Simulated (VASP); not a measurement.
# Fe3N (P6_322) in VASP: single point with LDA

Aim: the single point of Fe3N with LDA.

All numbers are computed with VASP 6.6.1; they aren't measurements. Logs are shortened: lines on timing, memory, paths and dates and some standing lists are left out, and cuts for length are marked.

**1. The cell of the first run**

Symmetry: P6_322, No. 182, hexagonal system. Conventional cell: a = 4.716 Å, b = 4.716 Å, c = 4.394 Å, α = 90.00°, β = 90.00°, γ = 120.00°. Fe (site symmetry 2) has 2 N at 1.92 Å within 2.5 Å. N (site symmetry 32) has 6 Fe at 1.92 Å within 2.5 Å.

**2. Single point, LDA**

The input, INCAR:

```
SYSTEM = Fe3N
PREC = Accurate
ENCUT = 520
EDIFF = 1E-7
ISMEAR = 1
SIGMA = 0.05
LREAL = .FALSE.
LASPH = .TRUE.
NELM = 100
ALGO = Normal
ISIF = 2
LWAVE = .FALSE.
LCHARG = .FALSE.
NBANDS = 39
```

The input, KPOINTS:

```
Automatic mesh
0
G
  5 5 5
  0 0 0
```

The input, POSCAR:

```
Fe3N
1.0
    4.7160018200      0.0000000000      0.0000000000
   -2.3580009100      4.0841773800      0.0000000000
    0.0000000000      0.0000000000      4.3940000000
Fe N
6 2
Direct
    0.0000000000      0.6665500000      0.0000000000
    0.3334500000      0.3334500000      0.0000000000
    0.6665500000      0.0000000000      0.0000000000
    0.3334500000      0.0000000000      0.5000000000
    0.6665500000      0.6665500000      0.5000000000
    0.0000000000      0.3334500000      0.5000000000
    0.3333333300      0.6666666700      0.2500000000
    0.6666666700      0.3333333300      0.7500000000
```

Potentials or basis: VASP PAW LDA potentials, release 64 (Fe, N).

Started as:

```console
> cat potpaw_LDA.64/Fe/POTCAR potpaw_LDA.64/N/POTCAR > POTCAR
> mpirun -np 1 vasp_std > vasp.out
```

OUTCAR:

```text
SYSTEM = Fe3N
   PREC = Accurate
   ENCUT = 520
   EDIFF = 1E-7
   ISMEAR = 1
   LREAL = .FALSE.
   LASPH = .TRUE.
   NELM = 100
   ISIF = 2

 ion  position               nearest neighbor table
   1  0.000  0.667  0.000-   7 1.92   8 1.92   6 2.70   6 2.70   4 2.70   4 2.70   5 2.70   5 2.70
                             3 2.72   3 2.72   2 2.72   2 2.72   2 2.72   3 2.72
   2  0.333  0.333  0.000-   7 1.92   8 1.92   5 2.70   5 2.70   4 2.70   4 2.70   6 2.70   6 2.70
                             3 2.72   3 2.72   1 2.72   1 2.72   1 2.72   3 2.72
   3  0.667  0.000  0.000-   8 1.92   7 1.92   4 2.70   4 2.70   6 2.70   5 2.70   5 2.70   6 2.70
                             1 2.72   2 2.72   2 2.72   1 2.72   1 2.72   2 2.72
   4  0.333  0.000  0.500-   7 1.92   8 1.92   3 2.70   3 2.70   1 2.70   1 2.70   2 2.70   2 2.70
                             5 2.72   6 2.72   6 2.72   5 2.72   6 2.72   5 2.72
   5  0.667  0.667  0.500-   8 1.92   7 1.92   2 2.70   2 2.70   3 2.70   3 2.70   1 2.70   1 2.70
                             4 2.72   4 2.72   6 2.72   6 2.72   6 2.72   4 2.72
   6  0.000  0.333  0.500-   8 1.92   7 1.92   1 2.70   1 2.70   3 2.70   3 2.70   2 2.70   2 2.70
                             4 2.72   4 2.72   5 2.72   5 2.72   5 2.72   4 2.72
   7  0.333  0.667  0.250-   4 1.92   1 1.92   3 1.92   6 1.92   2 1.92   5 1.92
   8  0.667  0.333  0.750-   3 1.92   6 1.92   4 1.92   1 1.92   5 1.92   2 1.92

  LATTYP: Found a hexagonal cell.
 ALAT       =     4.7160018200
 C/A-ratio  =     0.9317214386

  Lattice vectors:

 A1 = (   4.7160018200,   0.0000000000,   0.0000000000)
 A2 = (  -2.3580009100,   4.0841773800,   0.0000000000)
 A3 = (   0.0000000000,   0.0000000000,   4.3940000000)

Analysis of symmetry for initial positions (statically):
=====================================================================
 Subroutine PRICEL returns:
 Original cell was already a primitive cell.

 Routine SETGRP: Setting up the symmetry group for a
 hexagonal supercell.

 Subroutine GETGRP returns: Found 12 space group operations
 (whereof  6 operations were pure point group operations)
 out of a pool of 24 trial point group operations.

The static configuration has the point symmetry D_3 .
 The point group associated with its full space group is D_6 .

Analysis of symmetry for dynamics (positions and initial velocities):
=====================================================================
 Subroutine PRICEL returns:
 Original cell was already a primitive cell.

 Routine SETGRP: Setting up the symmetry group for a
 hexagonal supercell.

 Subroutine GETGRP returns: Found 12 space group operations
 (whereof  6 operations were pure point group operations)
 out of a pool of 24 trial point group operations.

The dynamic configuration has the point symmetry D_3 .
 The point group associated with its full space group is D_6 .

 Subroutine INISYM returns: Found 12 space group operations
 (whereof  6 operations are pure point group operations),
 and found     1 'primitive' translations

----------------------------------------------------------------------------------------

                                     Primitive cell

  volume of cell :      84.6328

  direct lattice vectors                    reciprocal lattice vectors
     4.716001820  0.000000000  0.000000000     0.212044023  0.122423674  0.000000000
    -2.358000910  4.084177380  0.000000000     0.000000000  0.244847348  0.000000000
     0.000000000  0.000000000  4.394000000     0.000000000  0.000000000  0.227583068

  length of vectors
     4.716001820  4.716001820  4.394000000     0.244847348  0.244847348  0.227583068

  position of ions in fractional coordinates (direct lattice)
     0.000000000  0.666550000  0.000000000
     0.333450000  0.333450000  0.000000000
     0.666550000  0.000000000  0.000000000
     0.333450000  0.000000000  0.500000000
     0.666550000  0.666550000  0.500000000
     0.000000000  0.333450000  0.500000000
     0.333333330  0.666666670  0.250000000
     0.666666670  0.333333330  0.750000000

  ion indices of the primitive-cell ions
   primitive index   ion index
                 1           1
                 2           2
                 3           3
                 4           4
                 5           5
                 6           6
                 7           7
                 8           8

----------------------------------------------------------------------------------------

 KPOINTS: Automatic mesh

Automatic generation of k-mesh.
 Grid dimensions read from file:
 generate k-points for:    5    5    5

 Generating k-lattice:

  Cartesian coordinates                     Fractional coordinates (reciprocal lattice)
     0.042408805  0.024484735  0.000000000     0.200000000 -0.000000000  0.000000000
     0.000000000  0.048969470  0.000000000     0.000000000  0.200000000  0.000000000
     0.000000000  0.000000000  0.045516614     0.000000000  0.000000000  0.200000000

  Length of vectors
     0.048969470  0.048969470  0.045516614

  Shift w.r.t. Gamma in fractional coordinates (k-lattice)
     0.000000000  0.000000000  0.000000000

 Subroutine IBZKPT returns following result:
 ===========================================

 Found     15 irreducible k-points:

 Following reciprocal coordinates:
            Coordinates               Weight
  0.000000  0.000000  0.000000      1.000000
  0.200000  0.000000  0.000000      6.000000
  0.400000  0.000000  0.000000      6.000000
  0.200000  0.200000  0.000000      6.000000
  0.400000  0.200000  0.000000      6.000000
  0.000000  0.000000  0.200000      2.000000
  0.200000  0.000000  0.200000     12.000000
  0.400000  0.000000  0.200000     12.000000
  0.200000  0.200000  0.200000     12.000000
  0.400000  0.200000  0.200000     12.000000
  0.000000  0.000000  0.400000      2.000000
  0.200000  0.000000  0.400000     12.000000
  0.400000  0.000000  0.400000     12.000000
  0.200000  0.200000  0.400000     12.000000
  0.400000  0.200000  0.400000     12.000000
   k-points           NKPTS =     15   k-points in BZ     NKDIM =     15   number of bands    NBANDS=     39
   number of dos      NEDOS =    301   number of ions     NIONS =      8
   total plane-waves  NPLWV =  46656
   dimension x,y,z NGX =    36 NGY =   36 NGZ =   36
   dimension x,y,z NGXF=    72 NGYF=   72 NGZF=   72
   ions per type =               6   2
   NGX,Y,Z   is equivalent  to a cutoff of  12.69, 12.69, 13.62 a.u.
   NGXF,Y,Z  is equivalent  to a cutoff of  25.38, 25.38, 27.24 a.u.
 SYSTEM =  Fe3N
   PREC   = accura    normal or accurate (medium, high low for compatibility)
   ISTART =      0    job   : 0-new  1-cont  2-samecut
   ICHARG =      2    charge: 1-file 2-atom 10-const
   ISPIN  =      1    spin polarized calculation?
   LNONCOLLINEAR =      F non collinear calculations
   LSORBIT =      F    spin-orbit coupling
   LASPH  =      T    aspherical Exc in radial PAW
   ENCUT  =  520.0 eV  38.22 Ry    6.18 a.u.   8.77  8.77  8.17*2*pi/ulx,y,z
   NELM   =    100;   NELMIN=  2; NELMDL= -5     # of ELM steps
   EDIFF  = 0.1E-06   stopping-criterion for ELM
   LREAL  =      F    real-space projection
   EDIFFG = 0.1E-05   stopping-criterion for IOM
   NSW    =      0    number of steps for IOM
   IBRION =     -1    ionic relax: 0-MD 1-quasi-New 2-CG
   NFREE  =      0    steps in history (QN), initial steepest desc. (CG)
   ISIF   =      2    stress and relaxation
   ISYM   =      2    0-nonsym 1-usesym 2-fastsym
   POTIM  = 0.5000    time-step for ionic-motion
   TEBEG  =    0.0;   TEEND  =   0.0 temperature during run
   PSTRESS=    0.0 pullay stress
   NELECT =      58.0000    total number of electrons
   NUPDOWN=      -1.0000    fix difference up-down
   EMIN   =  10.00;   EMAX   =-10.00  energy-range for DOS
   EFERMI =   0.00;   METHOD = LEGACY
   ISMEAR =     1;   SIGMA  =   0.05  broadening in eV -4-tet -1-fermi 0-gaus
   EFERMI_NEDOS =   21; number of points for ismear=-14 and -15
   IALGO  =     38    algorithm
   IMIX   =      4    mixing-type and parameters
     AMIX     =   0.40;   BMIX     =  1.00
     AMIX_MAG =   1.60;   BMIX_MAG =  1.00
  volume/ion in A,a.u.               =      10.58        71.39
  Fermi-wavevector in a.u.,A,eV,Ry     =   1.443349  2.727534 28.344415  2.083256
  Thomas-Fermi vector in A             =   2.561766
   LORBIT       =      0    0 simple, 1 ext, 2 COOP (PROOUT), +10 PAW based schemes
   GGA     = CA    functional components
   LHFCALC =     F    Hartree Fock is set to
   AEXX    =    0.0000 exact exchange contribution
   IVDW    =     0    specifies the selected vdW correction
   LEPSILON=     F    determine dielectric tensor
   LRPA    =     F    only Hartree local field effects (RPA)
 non-spin polarized calculation
 Methfessel and Paxton  Order N= 1 SIGMA  =   0.05
  energy-cutoff  :      520.00
  volume of cell :       84.63
 maximum number of plane-waves:      2293
 NGX is ok and might be reduce to    36
   NGX = 17   NGY = 17   NGZ = 17

 number of electron      57.9999981 magnetization

 Free energy of the ion-electron system (eV)
  ---------------------------------------------------
  ext. energy  EPLUGINS =         0.00000000
  ---------------------------------------------------
  free energy    TOTEN  =       -73.22277897 eV

  energy without entropy =      -73.22145589  energy(sigma->0) =      -73.22233794

 E-fermi :   5.6674     XC(G=0): -13.0966

 val. band max:        5.6613320063   @ k =   0.4000   0.2000   0.2000
 cond. band min:       5.6708140404   @ k =   0.0000   0.0000   0.4000
 fundamental gap:      0.0094820341
 Fermi energy:         5.6673568451

 k-point     1 :       0.0000    0.0000    0.0000
  band No.  band energies     occupation
      1     -11.1593      2.00000
      2     -10.0024      2.00000
      3      -1.6748      2.00000
      4      -0.9085      2.00000
      5      -0.9085      2.00000
      6      -0.7689      2.00000
[... 31 lines left out ...]
     38       7.5668      0.00000
     39       7.8356      0.00000
[... 586 lines left out ...]
     38       7.8339      0.00000
     39       8.8188      0.00000

------------------------ aborting loop because EDIFF is reached ----------------------------------------

  FORCE on cell =-STRESS in cart. coord.  units (eV):
  Direction    XX          YY          ZZ          XY          YZ          ZX
  --------------------------------------------------------------------------------------
  -------------------------------------------------------------------------------------
  Total      -21.0791948    -21.0791948    -18.2114914      0.0000000      0.0000000      0.0000000
  in kB     -399.0487794   -399.0487793   -344.7604853      0.0000000      0.0000000      0.0000000
  external PRESSURE =    -380.9526813 kB  Pullay stress =       0.0000000 kB

 VOLUME and BASIS-vectors are now :
 -----------------------------------------------------------------------------
  energy-cutoff  :      520.00
  volume of cell :       84.63
      direct lattice vectors                 reciprocal lattice vectors
     4.716001820  0.000000000  0.000000000     0.212044023  0.122423674  0.000000000
    -2.358000910  4.084177380  0.000000000     0.000000000  0.244847348  0.000000000
     0.000000000  0.000000000  4.394000000     0.000000000  0.000000000  0.227583068

 POSITION                                       TOTAL-FORCE (eV/Angst)
 -----------------------------------------------------------------------------------
     -1.57173      2.72231      0.00000         0.087413     -0.151403     -0.000000
      0.78628      1.36187      0.00000         0.087413      0.151403     -0.000000
      3.14345      0.00000      0.00000        -0.174825      0.000000     -0.000000
      1.57255      0.00000      2.19700         0.174825      0.000000      0.000000
      1.57173      2.72231      2.19700        -0.087413     -0.151403     -0.000000
     -0.78628      1.36187      2.19700        -0.087413      0.151403     -0.000000
     -0.00000      2.72278      1.09850        -0.000000     -0.000000      0.000000
      2.35800      1.36139      3.29550        -0.000000      0.000000     -0.000000
 -----------------------------------------------------------------------------------
    total drift:                               -0.000013      0.000006     -0.000003

  FREE ENERGIE OF THE ION-ELECTRON SYSTEM (eV)
  ---------------------------------------------------
  free  energy   TOTEN  =       -73.2227789668 eV

  energy  without entropy=      -73.2214558861  energy(sigma->0) =      -73.22233794
```

Wall time 2.3 min (1 thread of Intel Xeon 8259CL, shared host); peak memory 0.19 GiB.

What came out:

| Quantity | Value |
| --- | --- |
| Free energy | -73.2228 eV |
| Pressure | -38.1 GPa |
| Largest force | 0.175 eV/Å |
| Band gap on the k mesh | zero (bands 29 and 30 overlap by 0.06 eV) |

Forces on the atoms (eV/Å):
```
Fe   0.087 -0.151  0.000
Fe   0.087  0.151  0.000
Fe  -0.175  0.000  0.000
Fe   0.175  0.000  0.000
Fe  -0.087 -0.151  0.000
Fe  -0.087  0.151  0.000
N    0.000  0.000  0.000
N    0.000  0.000  0.000
```

Stress tensor (GPa, compression positive):
```
-39.90   0.00   0.00
  0.00 -39.90   0.00
  0.00   0.00 -34.48
```

Levels at points of the mesh, in eV from the Fermi level:
```
           k point  band 26  band 27  band 28  band 29  band 30  band 31  band 32  band 33
(0.00, 0.00, 0.00)    -0.80    -0.22    -0.01    -0.01     0.11     0.11     0.16     0.88
```

Caveat: the cell stands under tension; the run has no spin polarisation.
